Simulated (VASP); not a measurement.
Wanted: the native input for a VASP 6.6.1 run.

* Task: single point
* Functional: LDA
* Potentials or basis: VASP PAW LDA potentials, release 64 (Ba_sv, Al, Ge_d, H)
* Cutoff: 520 eV
* k mesh: 9 × 9 × 6
* Occupations: gaussian, width 0.05 eV
* Spin: no spin polarisation
* Dipole correction: no
* Further INCAR settings: ALGO = Normal; EDIFF = 1e-07; NBANDS = 22

The structure of BaAlGeH lies in POSCAR:

```
BaAlGeH
1.0
    4.6803361625      0.0000000000      0.0000000000
   -2.3401680813      4.0532900150      0.0000000000
    0.0000000000      0.0000000000      4.4950642437
Ba Al Ge H
1 1 1 1
Direct
    0.0000000000      0.0000000000      0.0000000000
    0.6666666667      0.3333333333      0.5395000000
    0.3333333333      0.6666666667      0.4551000000
    0.6666666667      0.3333333333      0.8703000000
```

This cell differs from its parent crystal: ratio of the length along z to the lengths across it x 0.8, volume and fractional coordinates fixed.

The input as run:

INCAR

```
PREC = Accurate
ENCUT = 520
EDIFF = 1E-7
ISMEAR = 0
SIGMA = 0.05
LREAL = F
LASPH = T
NELM = 100
ALGO = Normal
ISIF = 2
LWAVE = F
LCHARG = F
NBANDS = 22
```

KPOINTS

```
Automatic mesh
0
Gamma
  9 9 6
```

Potentials or basis: VASP PAW LDA potentials, release 64 (Ba_sv, Al, Ge_d, H).

Launch:

```sh
$ cat potpaw_LDA.64/Ba_sv/POTCAR potpaw_LDA.64/Al/POTCAR potpaw_LDA.64/Ge_d/POTCAR potpaw_LDA.64/H/POTCAR > POTCAR
$ mpirun -np 1 vasp_std > vasp.out
```

Results of the run:

```json
{
 "Pressure": "-2.4 GPa",
 "Largest force": "2.685 eV/Å",
 "Band gap on the k mesh": "0.24 eV, indirect (least direct gap 0.43 eV)"
}
```

Caveat: spin-orbit coupling is left out, which moves the levels of the heavy elements; forces of over 1 eV/Å act on the atoms, so gaps and moduli don't describe the material at rest.

Wall time 100 s on 1 thread of AMD EPYC 9R45 (Zen 5) (shared host), peak memory 0.23 GiB.
